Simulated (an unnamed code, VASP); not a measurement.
# Two plane-wave programs on Al

```
Al
1.0
    -1.61619    1.61619    1.61619
     1.61619   -1.61619    1.61619
     1.61619    1.61619   -1.61619
Al
1
Direct
  0.00000 0.00000 0.00000
```

Alike in both runs: task single point; functional LDA; k mesh 16 × 16 × 16; occupations fermi-dirac, width 0.1 eV; no spin polarisation.

|  | VASP | unnamed code |
| --- | --- | --- |
| version | VASP 6.6.1 | unnamed code |
| potentials or method | VASP PAW LDA potentials, release 64 (Al), cutoff 520 eV | plane waves (420 eV) with PAW, scalar-relativistic |
| valence electrons in the cell | 3 | 3 |

```csv
,VASP,unnamed code,unnamed code less VASP
pressure (GPa),-2.7,-2.7,-0.05
```

LDA's correlation is that of Perdew and Zunger in VASP and of Perdew and Wang (1992) in the unnamed code.

Cost of the runs:

|  | VASP | unnamed code |
| --- | --- | --- |
| wall time | not given | 0.62 s |
| run on | 1 core | 2 threads |
| processor | Intel Xeon 6975P-C | Arm Neoverse V2 |
| launch command | `mpirun -np 1 vasp_std > vasp.out` | not recorded |

Each run was timed once on a shared host, so it is rough. A run may also have computed things that aren't shown. The unnamed code was a development build. These times show the scale of the cost.
